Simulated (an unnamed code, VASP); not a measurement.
# BN: VASP beside the unnamed code

```
B N
1.0
     0.00000    1.80483    1.89200
     1.80483    0.00000    1.89200
     1.80483    1.80483    0.00000
B N
1 1
Direct
  0.00000 0.00000 0.00000
  0.25000 0.25000 0.25000
```

Change from the starting cell: uniaxial_z strain +4.8%.

Alike in both runs: task single point; functional HSE06; k mesh 8 × 8 × 8; no spin polarisation.

|  | VASP | unnamed code |
| --- | --- | --- |
| version | VASP 6.6.1 | unnamed code |
| potentials or method | VASP PAW PBE potentials, release 64 (B, N) | plane waves, PAW |
| plane-wave cutoff (eV) | 520 | 420 |
| occupations | gaussian, width 0.01 eV | fixed |
| valence electrons in the cell | 8 | 8 |

```tsv
	VASP	unnamed code	unnamed code less VASP
gap on the k mesh at the Fermi level (eV)	5.30	5.31	+0.013
pressure (GPa)	-20.9	-21.2	-0.33
traceless stress, the component that is largest in VASP (GPa)	-20.76	-20.75	+0.006
```

The unnamed code's warnings: stress exchange threshold loose, stress scf threshold loose.

Cost of the runs:

- unnamed code: 6.1 s of wall time on 4 threads (processor not recorded), started by `dft run input.yaml --threads 4 --pin off --max-ram 3686MiB --backend cpu --events-out ev --progress --plain --runs-dir out`.

Each run was timed once on a shared host, so it is rough. A run may also have computed things that aren't shown. The unnamed code was a development build.
